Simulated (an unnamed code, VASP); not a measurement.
# Two plane-wave programs on Sn4Se3

```
Sn Se
1.0
     5.97902    0.00000    0.00000
    -2.98951    5.17798    0.00000
     0.00000    0.00000    5.78619
Sn Se
4 3
Direct
  0.00000 0.00000 0.25425
  0.00000 0.00000 0.74575
  0.33333 0.66667 0.50000
  0.66667 0.33333 0.50000
  0.50000 0.00000 0.00000
  0.00000 0.50000 0.00000
  0.50000 0.50000 0.00000
```

Change from the starting cell: species swapped into the Hf4Al3 type (P6/mmm, No. 191).

Alike in both runs: functional PBE; k mesh 3 × 3 × 3; occupations gaussian, width 0.2 eV; no spin polarisation.

The unnamed code relaxed the structure, and its values are those at the end. VASP's run is a single point on that final structure, the one shown.

```csv
,VASP,unnamed code
version,VASP 6.6.1,unnamed code
potentials or method,"VASP PAW PBE potentials, release 64 (Sn_d, Se), cutoff 500 eV","scalar-relativistic, plane waves, PAW"
valence electrons in the cell,74,104
```

|  | VASP | unnamed code | unnamed code less VASP |
| --- | --- | --- | --- |
| gap on the k mesh at the Fermi level (eV) | none | none | - |
| pressure (GPa) | 0.0 | 0.0 | +0.03 |

A gap of «none» marks a metal or a gap that the smearing closes. VASP's potentials hold 74 valence electrons a cell and the unnamed code's 104, so a difference there can come from the potentials and not from the codes.

The k mesh is coarse, so the values compare programs but aren't converged.

Run times:

|  | unnamed code | VASP |
| --- | --- | --- |
| wall time | 79 s | not given |
| run on | 1 thread | 1 core |
| processor | Intel Xeon at 2.5 GHz (Skylake/Cascade Lake) | AMD EPYC 9R45 (Zen 5) |
| launch command | `dft run input.yaml --threads 1 --pin off --max-ram 2560MiB --backend cpu --events-out ev --progress --plain --runs-dir out` | `mpirun -np 1 vasp_std > vasp.out` |

Each run was timed once on a host shared with other jobs, which can slow it. The unnamed code's time covers its whole relaxation, of 6 steps. The unnamed code was a development build.
